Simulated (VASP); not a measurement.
## ZnO: elastic constants with LDA

ZnO:

```
Zn O
1.0
     3.12869    0.00000    0.00000
    -1.56435    2.70953    0.00000
     0.00000    0.00000    5.06065
Zn O
2 2
Direct
  0.33333 0.66667 0.50042
  0.66667 0.33333 0.00042
  0.66667 0.33333 0.37859
  0.33333 0.66667 0.87859
```

| Item | Value |
| --- | --- |
| Program | VASP 6.6.1 |
| Task | elastic constants |
| Functional | LDA |
| Potentials or basis | VASP PAW LDA potentials, release 64 (Zn, O) |
| Cutoff | 600 eV |
| k mesh | 8 × 8 × 4 |
| Occupations | gaussian, width 0.01 eV |
| Spin | no spin polarisation |
| Dipole correction | no |
| Ions in elastic constants | relaxed |
| Further INCAR settings | ALGO = Normal; EDIFF = 1e-08; NBANDS = 26; IBRION = 6; POTIM = 0.015; NSW = 1; ISIF = 3 |

```json
{"Voigt bulk modulus": "211 GPa", "Highest phonon frequency at Γ, LO-TO splitting left out": "607 cm⁻¹"}
```

Phonon frequencies in cm⁻¹ (negative: imaginary):
```tsv
q point	frequencies
(0.000, 0.000, 0.000)	0 0 0 77 77 277 449 466 466 503 503 607
```

Elastic tensor in Voigt notation (GPa, in the Cartesian axes of the cell as first typed):
```
254 194 181   0   0   0
194 254 181   0   0   0
181 181 273   0   0   0
  0   0   0  28   0   0
  0   0   0   0  28   0
  0   0   0   0   0  30
```

Clamped-ion elastic tensor (GPa):
```
382 147 102   0   0   0
147 382 102   0   0   0
102 102 429   0   0   0
  0   0   0  65   0   0
  0   0   0   0  65   0
  0   0   0   0   0 117
```

Run time: 22 min on 1 thread of Intel(R) Xeon(R) Platinum 8488C (Sapphire Rapids), with other jobs on the host, peak memory 0.34 GiB.

Note on the elastic constants: the cell is under a pressure of 11.4 GPa, the mean of the first three numbers on the first "in kB" line of OUTCAR. By convention, VASP's IBRION = 6 tables give the curvature of the energy in logarithmic strain, while the moduli and stability follow from the slopes of stress against strain. In a stressed cell the two differ by the pressure in the nine constants of the upper-left block (C11, C12, …, C33). So 11.4 GPa was added to those nine, and the others, such as C44, are unchanged. That makes C11 254 GPa in place of 242, and the Voigt bulk modulus 211 GPa in place of 199.

Caveat: the cell is under stress, which shifts elastic constants.
